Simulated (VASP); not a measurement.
# IrO (P6_3/mmc) in VASP: notebook

IrO is run at these levels: PBE; tasks: relaxation of cell and atoms, single point.

Program: VASP 6.6.1. These are calculated values, not measurements. Logs are shortened: lines on timing, memory, paths and dates and some standing lists are left out, and cuts for length are marked.

## Step 1: The cell of the first run

It takes space group P6_3/mmc (No. 194, hexagonal). The conventional cell has a = 3.195 Å, b = 3.195 Å, c = 5.414 Å, α = 90.00°, β = 90.00°, γ = 120.00°. Ir (site symmetry -3m) has 6 O at 2.29 Å and 2 Ir at 2.71 Å within 3.0 Å. Within 3.0 Å of O (site symmetry -6m2) lie 6 Ir at 2.29 Å.

## Step 2: Relaxation of cell and atoms, PBE

INCAR

```
SYSTEM = IrO
PREC = Accurate ; ENCUT = 600
EDIFF = 1E-7 ; ISMEAR = 0
SIGMA = 0.1 ; LREAL = .False.
LASPH = .True. ; NELM = 60
ALGO = Normal ; ISIF = 3
LWAVE = .False. ; LCHARG = .False.
GGA = PE ; IBRION = 2
NSW = 100 ; EDIFFG = -0.01
```

KPOINTS

```
regular mesh
0
Gamma
  18 18 8
  0 0 0
```

POSCAR

```
IrO
1.0
    3.1947035168      0.0000000000      0.0000000000
   -1.5973517584      2.7666944031      0.0000000000
    0.0000000000      0.0000000000      5.4137024561
Ir O
2 2
Direct
    0.0000000000      0.0000000000      0.0000000000
    0.0000000000      0.0000000000      0.5000000000
    0.3333333333      0.6666666667      0.2500000000
    0.6666666667      0.3333333333      0.7500000000
```

Potentials or basis: VASP PAW PBE potentials, release 64 (Ir, O).

Run with:

```console
$ cat potpaw_PBE.64/Ir/POTCAR potpaw_PBE.64/O/POTCAR > POTCAR
$ mpirun -np 1 vasp_std > vasp.out
```

OUTCAR:

```text
SYSTEM = IrO
   PREC = Accurate
   ENCUT = 600
   EDIFF = 1E-7
   ISMEAR = 0
   LREAL = .False.
   LASPH = .True.
   NELM = 60
   ISIF = 3
   GGA = PE
   IBRION = 2
   NSW = 100
   EDIFFG = -0.01

 ion  position               nearest neighbor table
   1  0.000  0.000  0.000-   3 2.29   4 2.29   3 2.29   4 2.29   4 2.29   3 2.29   2 2.71   2 2.71

   2  0.000  0.000  0.500-   3 2.29   4 2.29   3 2.29   4 2.29   4 2.29   3 2.29   1 2.71   1 2.71

   3  0.333  0.667  0.250-   1 2.29   2 2.29   1 2.29   2 2.29   1 2.29   2 2.29
   4  0.667  0.333  0.750-   1 2.29   2 2.29   1 2.29   2 2.29   1 2.29   2 2.29

  LATTYP: Found a hexagonal cell.
 ALAT       =     3.1947035168
 C/A-ratio  =     1.6945868146

  Lattice vectors:

 A1 = (   3.1947035168,   0.0000000000,   0.0000000000)
 A2 = (  -1.5973517584,   2.7666944031,   0.0000000000)
 A3 = (   0.0000000000,   0.0000000000,   5.4137024561)

Analysis of symmetry for initial positions (statically):
=====================================================================
 Subroutine PRICEL returns:
 Original cell was already a primitive cell.

 Routine SETGRP: Setting up the symmetry group for a
 hexagonal supercell.

 Subroutine GETGRP returns: Found 24 space group operations
 (whereof 12 operations were pure point group operations)
 out of a pool of 24 trial point group operations.

The static configuration has the point symmetry D_3d.
 The point group associated with its full space group is D_6h.

Analysis of symmetry for dynamics (positions and initial velocities):
=====================================================================
 Subroutine PRICEL returns:
 Original cell was already a primitive cell.

 Routine SETGRP: Setting up the symmetry group for a
 hexagonal supercell.

 Subroutine GETGRP returns: Found 24 space group operations
 (whereof 12 operations were pure point group operations)
 out of a pool of 24 trial point group operations.

The dynamic configuration has the point symmetry D_3d.
 The point group associated with its full space group is D_6h.

 Subroutine INISYM returns: Found 24 space group operations
 (whereof 12 operations are pure point group operations),
 and found     1 'primitive' translations

----------------------------------------------------------------------------------------

                                     Primitive cell

  volume of cell :      47.8505

[... 102 lines left out ...]
   PSTRESS=    0.0 pullay stress
   NELECT =      30.0000    total number of electrons
   NUPDOWN=      -1.0000    fix difference up-down
   EMIN   =  10.00;   EMAX   =-10.00  energy-range for DOS
   EFERMI =   0.00;   METHOD = LEGACY
   ISMEAR =     0;   SIGMA  =   0.10  broadening in eV -4-tet -1-fermi 0-gaus
   EFERMI_NEDOS =   21; number of points for ismear=-14 and -15
   IALGO  =     38    algorithm
   IMIX   =      4    mixing-type and parameters
     AMIX     =   0.40;   BMIX     =  1.00
     AMIX_MAG =   1.60;   BMIX_MAG =  1.00
  volume/ion in A,a.u.               =      11.96        80.73
  Fermi-wavevector in a.u.,A,eV,Ry     =   1.401156  2.647801 26.711482  1.963239
  Thomas-Fermi vector in A             =   2.524045
   LORBIT       =      0    0 simple, 1 ext, 2 COOP (PROOUT), +10 PAW based schemes
   GGA     = PE    functional components
   LHFCALC =     F    Hartree Fock is set to
   AEXX    =    0.0000 exact exchange contribution
   IVDW    =     0    specifies the selected vdW correction
   LEPSILON=     F    determine dielectric tensor
   LRPA    =     F    only Hartree local field effects (RPA)
 conjugate gradient relaxation of ions
 non-spin polarized calculation
 Gauss-broadening in eV      SIGMA  =   0.10
  energy-cutoff  :      600.00
  volume of cell :       47.85
 maximum number of plane-waves:      1629
 NGX is ok and might be reduce to    28
   NGX = 13   NGY = 13   NGZ = 21

--------------------------------------- Ionic step        1  -------------------------------------------

 number of electron      29.9999998 magnetization

 Free energy of the ion-electron system (eV)
  ---------------------------------------------------
  ext. energy  EPLUGINS =         0.00000000
  ---------------------------------------------------
  free energy    TOTEN  =       -24.35009283 eV

  energy without entropy =      -24.32874522  energy(sigma->0) =      -24.33941902

------------------------ aborting loop because EDIFF is reached ----------------------------------------

  FORCE on cell =-STRESS in cart. coord.  units (eV):
  Direction    XX          YY          ZZ          XY          YZ          ZX
  --------------------------------------------------------------------------------------
  -------------------------------------------------------------------------------------
  Total        0.1957564      0.1957564     -0.5086982      0.0000000      0.0000000      0.0000000
  in kB        6.5545129      6.5545129    -17.0327452      0.0000000      0.0000000      0.0000000
  external PRESSURE =      -1.3079065 kB  Pullay stress =       0.0000000 kB
[... 139 lines left out ...]
--------------------------------------- Ionic step        5  -------------------------------------------

 number of electron      29.9999998 magnetization

 Free energy of the ion-electron system (eV)
  ---------------------------------------------------
  ext. energy  EPLUGINS =         0.00000000
  ---------------------------------------------------
  free energy    TOTEN  =       -24.35493574 eV

  energy without entropy =      -24.33329485  energy(sigma->0) =      -24.34411529

 E-fermi :   7.1781     XC(G=0): -12.5926

 val. band max:        7.1776324556   @ k =   0.1111   0.1111   0.3750
 cond. band min:       7.1804742266   @ k =   0.2778   0.2778   0.2500
 fundamental gap:      0.0028417709
 Fermi energy:         7.1781161911

 k-point     1 :       0.0000    0.0000    0.0000
  band No.  band energies     occupation
      1     -13.4153      2.00000
      2     -12.4634      2.00000
      3      -1.5310      2.00000
      4       0.2767      2.00000
      5       0.2767      2.00000
      6       1.9168      2.00000
[... 505 lines left out ...]
      6       1.1459      2.00000
[... 11 lines left out ...]
     18       9.1850      0.00000
     19      11.8019      0.00000

 [... further k-points ...]

------------------------ aborting loop because EDIFF is reached ----------------------------------------

  FORCE on cell =-STRESS in cart. coord.  units (eV):
  Direction    XX          YY          ZZ          XY          YZ          ZX
  --------------------------------------------------------------------------------------
  -------------------------------------------------------------------------------------
  Total        0.0028559      0.0028559     -0.0203210     -0.0000000      0.0000000      0.0000000
  in kB        0.0951768      0.0951768     -0.6772184     -0.0000000      0.0000000      0.0000000
  external PRESSURE =      -0.1622882 kB  Pullay stress =       0.0000000 kB
[... 19 lines left out ...]
  FREE ENERGIE OF THE ION-ELECTRON SYSTEM (eV)
  ---------------------------------------------------
  free  energy   TOTEN  =       -24.3549357368 eV

  energy  without entropy=      -24.3332948532  energy(sigma->0) =      -24.34411529

 reached required accuracy - stopping structural energy minimisation
```

OSZICAR:

```text
N       E                     dE             d eps       ncg     rms          rms(c)
DAV:   1     0.343020809276E+03    0.34302E+03   -0.16021E+04  7038   0.175E+03
DAV:   2     0.960087708078E+01   -0.33342E+03   -0.32213E+03  7098   0.470E+02
DAV:   3    -0.250190575226E+02   -0.34620E+02   -0.32074E+02  9771   0.146E+02
DAV:   4    -0.268406298822E+02   -0.18216E+01   -0.17458E+01  9004   0.317E+01
[... 44 lines left out ...]
DAV:   3    -0.243549387885E+02    0.94762E-04   -0.37967E-04  9773   0.180E-01    0.530E-02
DAV:   4    -0.243549380521E+02    0.73639E-06   -0.20134E-05  8070   0.425E-02    0.139E-02
DAV:   5    -0.243549359037E+02    0.21484E-05   -0.63939E-06 10750   0.229E-02    0.416E-03
DAV:   6    -0.243549357695E+02    0.13425E-06   -0.83612E-07  8552   0.112E-02    0.115E-03
DAV:   7    -0.243549357368E+02    0.32700E-07   -0.42911E-08  3704   0.181E-03
   5 F= -.24354936E+02 E0= -.24344115E+02  d E =-.149143E-02
```

Wall time 5.5 min (1 thread of Intel Xeon 6975P-C (Granite Rapids), shared host); peak memory 0.33 GiB.

What came out:

```
Free energy                           : -24.3549 eV
Relaxed volume                        : 12.02 Å³/atom
Relaxed cell                          : a = 3.221 Å, b = 3.221 Å, c = 5.350 Å, α = 90.00°, β = 90.00°, γ = 120.00°
Space group after relaxing (to 0.1 Å) : P6_3/mmc (No. 194)
Energy gained by relaxing             : 1.2 meV/atom
Ionic steps                           : 5
Pressure after relaxing               : 0.0 GPa
Band gap on the k mesh                : zero (bands 15 and 16 overlap by 1.17 eV)
```

Step by step:
```
step  energy change (eV)  largest force (eV/Å)  pressure (GPa)  volume (Å³)
   1              0.0000                0.0000           -0.13        47.85
   2             -0.0028                0.0000            0.67        47.78
   3             -0.0034                0.0000            1.16        47.74
   4             -0.0048                0.0000            0.26        48.00
   5             -0.0048                0.0000           -0.02        48.08
```

Final structure:
```
Ir O
1.0
     3.22137    0.00000    0.00000
    -1.61068    2.78979    0.00000
     0.00000    0.00000    5.34953
Ir O
2 2
Direct
  0.00000 0.00000 0.00000
  0.00000 0.00000 0.50000
  0.33333 0.66667 0.25000
  0.66667 0.33333 0.75000
```

Levels at points of the mesh, in eV from the Fermi level:
| k point | band 12 | band 13 | band 14 | band 15 | band 16 | band 17 | band 18 | band 19 |
| --- | --- | --- | --- | --- | --- | --- | --- | --- |
| (0.00, 0.00, 0.00) | -2.18 | -2.18 | -1.77 | -0.15 | -0.15 | 1.00 | 1.70 | 1.70 |
| (0.50, 0.00, 0.00) | -0.94 | -0.82 | -0.51 | -0.09 | 0.80 | 1.74 | 2.20 | 4.53 |
| (0.00, 0.00, 0.50) | -1.90 | -1.90 | -1.90 | 0.43 | 0.43 | 0.43 | 0.43 | 1.29 |
| (0.50, 0.00, 0.50) | -0.73 | -0.48 | -0.48 | 0.57 | 0.57 | 0.69 | 0.69 | 4.25 |

Caveat: spin-orbit coupling is left out, which moves the levels of the heavy elements.

## Step 3: Single point, PBE

INCAR

```
PREC = Accurate
ENCUT = 700
EDIFF = 1E-6
ISMEAR = 0
SIGMA = 0.1
LREAL = False
LASPH = True
NELM = 120
ALGO = Normal
ISIF = 2
LWAVE = False
LCHARG = True
GGA = PE
LELF = True
LVHAR = True
NBANDS = 31
GGA_COMPAT = False
```

KPOINTS

```
regular mesh
0
Gamma
  6 6 4
```

POSCAR

```
IrO
1.0
    3.1947034775      0.0000000000      0.0000000000
   -1.5973517388      2.7666943691      0.0000000000
    0.0000000000      0.0000000000      5.4137025301
Ir O
2 2
Direct
    0.0000000000      0.0000000000      0.0000000000
    0.0000000000      0.0000000000      0.5000000000
    0.3333333333      0.6666666667      0.2500000000
    0.6666666667      0.3333333333      0.7500000000
```

Potentials or basis: VASP PAW PBE potentials, release 64 (Ir_sv_GW, O).

Run with:

```console
$ cat potpaw_PBE.64/Ir_sv_GW/POTCAR potpaw_PBE.64/O/POTCAR > POTCAR
$ mpirun -np 1 vasp_std > vasp.out
```

It took 33 s on 1 thread of Intel Xeon Platinum 8488C (Sapphire Rapids), shared host; peak memory 0.21 GiB.

The run converged. Its results:

```
Free energy            : -25.4540 eV
Pressure               : -0.6 GPa
Band gap on the k mesh : zero (bands 23 and 24 overlap by 1.21 eV)
```

Levels at points of the mesh, in eV from the Fermi level:
| k point | band 20 | band 21 | band 22 | band 23 | band 24 | band 25 | band 26 | band 27 |
| --- | --- | --- | --- | --- | --- | --- | --- | --- |
| (0.00, 0.00, 0.00) | -2.24 | -2.24 | -1.79 | -0.22 | -0.22 | 0.80 | 1.68 | 1.68 |
| (0.50, 0.00, 0.00) | -0.83 | -0.72 | -0.57 | -0.09 | 0.80 | 1.80 | 2.22 | 4.51 |
| (0.00, 0.00, 0.50) | -1.90 | -1.90 | -1.90 | 0.40 | 0.40 | 0.40 | 0.40 | 1.25 |
| (0.50, 0.00, 0.50) | -0.66 | -0.43 | -0.43 | 0.61 | 0.61 | 0.71 | 0.71 | 4.29 |

Caveat: the k points lie up to 0.38 Å⁻¹ apart, too coarse for converged energies and pressures of a metal; spin-orbit coupling is left out, which moves the levels of the heavy elements.

## Step 4: Single point, PBE, collinear spin

This run uses another cell than the first one, of 12.01 Å³/atom.

INCAR

```
SYSTEM = IrO
PREC = Accurate ; ENCUT = 520
EDIFF = 1E-6 ; ISMEAR = 0
SIGMA = 0.1 ; LREAL = .False.
LASPH = .True. ; NELM = 150
ALGO = Fast ; ISIF = 2
LWAVE = .False. ; LCHARG = .True.
ISPIN = 2 ; MAGMOM = 1 -1 0 0
LORBIT = 11 ; LMAXMIX = 4
GGA = PE ; LELF = .True.
LVHAR = .True. ; NBANDS = 27
```

KPOINTS

```
regular mesh
0
Gamma
  18 18 8
  0 0 0
```

POSCAR

```
IrO
1.0
    3.2230463980      0.0000000000      0.0000000000
   -1.6115231990      2.7912400582      0.0000000000
    0.0000000000      0.0000000000      5.3388653733
Ir O
2 2
Direct
    0.0000000000      0.0000000000      0.0000000000
    0.0000000000      0.0000000000      0.5000000000
    0.3333333333      0.6666666667      0.2500000000
    0.6666666667      0.3333333333      0.7500000000
```

Potentials or basis: VASP PAW PBE potentials, release 64 (Ir, O).

Run with:

```console
$ cat potpaw_PBE.64/Ir/POTCAR potpaw_PBE.64/O/POTCAR > POTCAR
$ mpirun -np 1 vasp_std > vasp.out
```

It took 8.9 min on 1 thread of Oxide Virtual Turin-like, shared host; peak memory 0.4 GiB.

Results (log left out):

| Item | Value |
| --- | --- |
| Free energy | -24.3511 eV |
| Pressure | 0.4 GPa |
| Band gap on the k mesh | zero (filled and empty bands overlap) |
| Net moment | 0.00 μB per cell |
| Valence electrons inside the program's atomic spheres | Ir 7.88; O 4.84 |

Stress tensor (GPa, compression positive):
```
0.29 0.00 0.00
0.00 0.29 0.00
0.00 0.00 0.65
```

Levels at points of the mesh, in eV from the Fermi level:
Spin up:
| k point | band 13 | band 14 | band 15 | band 16 | band 17 | band 18 |
| --- | --- | --- | --- | --- | --- | --- |
| (0.00, 0.00, 0.00) | -2.18 | -1.76 | -0.15 | -0.15 | 1.03 | 1.71 |
| (0.50, 0.00, 0.00) | -0.83 | -0.51 | -0.09 | 0.80 | 1.73 | 2.21 |
| (0.00, 0.00, 0.50) | -1.91 | -1.91 | 0.43 | 0.43 | 0.43 | 0.43 |
| (0.50, 0.00, 0.50) | -0.49 | -0.49 | 0.56 | 0.56 | 0.69 | 0.69 |
Spin down:
```
           k point  band 13  band 14  band 15  band 16  band 17  band 18
(0.00, 0.00, 0.00)    -2.18    -1.76    -0.15    -0.15     1.03     1.71
(0.50, 0.00, 0.00)    -0.83    -0.51    -0.09     0.80     1.73     2.21
(0.00, 0.00, 0.50)    -1.91    -1.91     0.43     0.43     0.43     0.43
(0.50, 0.00, 0.50)    -0.49    -0.49     0.56     0.56     0.69     0.69
```

Caveat: spin-orbit coupling is left out, which moves the levels of the heavy elements.

## Step 5: The runs side by side

| task | potentials or basis | spin | cell | k mesh | cutoff (eV) | gap on the mesh (eV) | pressure (GPa) |
| --- | --- | --- | --- | --- | --- | --- | --- |
| relaxation of cell and atoms | VASP PAW PBE potentials, release 64 (Ir, O) | off | relaxed from a = 3.195, b = 3.195, c = 5.414 Å, angles 90.0, 90.0, 120.0°, 4 atoms | 18 × 18 × 8 | 600 | none | 0.0 |
| single point | VASP PAW PBE potentials, release 64 (Ir_sv_GW, O) | off | a = 3.195, b = 3.195, c = 5.414 Å, angles 90.0, 90.0, 120.0°, 4 atoms | 6 × 6 × 4 | 700 | none | -0.6 |
| single point | VASP PAW PBE potentials, release 64 (Ir, O) | collinear | a = 3.223, b = 3.223, c = 5.339 Å, angles 90.0, 90.0, 120.0°, 4 atoms | 18 × 18 × 8 | 520 | none | 0.4 |

Alike in all rows: level PBE; smearing gaussian 0.1 eV.

Caveats: some runs use coarse meshes; spin-orbit coupling is left out, which moves the levels of the heavy elements.

Absolute energies hang on the potentials; compare differences alone.

The gap in the log of VASP goes by the Fermi energy; the results here count the filled bands.